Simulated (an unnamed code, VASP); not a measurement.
# One calculation of ZrS2, two programs

```
Zr S
1.0
     3.54172    0.00000    0.00000
    -1.77086    3.06722    0.00000
     0.00000    0.00000   23.80282
Zr S
2 4
Direct
  0.00000 0.00000 0.25525
  0.22222 0.77778 0.53301
  0.33333 0.66667 0.32145
  0.33333 0.66667 0.18905
  0.88889 0.11111 0.59921
  0.88889 0.11111 0.46681
```

Alike in both runs: task single point; functional PBE; dispersion D3(BJ); k mesh 9 × 9 × 1; occupations gaussian, width 0.05 eV; no spin polarisation.

```csv
,VASP,unnamed code
version,VASP 6.6.1,unnamed code
potentials or method,"VASP PAW PBE potentials, release 64 (Zr_sv, S)","scalar-relativistic, plane waves, PAW"
plane-wave cutoff (eV),400,420
valence electrons in the cell,48,48
```

The unnamed code gave:

| Quantity | Value |
| --- | --- |
| gap on the k mesh at the Fermi level (eV) | 0.80 |
| rms of the force components (eV/Å) | 0.024 |

Problem. Estimate VASP's values.

Solution. gap on the k mesh at the Fermi level (eV): 0.81; rms of the force components (eV/Å): 0.024.

Time and hardware:

|  | VASP | unnamed code |
| --- | --- | --- |
| wall time | not given | 40 s |
| run on | 1 core | 1 thread |
| processor | Intel Xeon 6975P-C | Arm Neoverse V2 |
| launch command | `mpirun -np 1 vasp_std > vasp.out` | `dft run input.yaml --threads 1 --pin off --max-ram 3072MiB --backend cpu --events-out ev --progress --plain --runs-dir out` |

Each run was timed once on a shared host, so it is rough. A time includes anything else that the run computed. The unnamed code was a development build. These times show the scale of the cost.
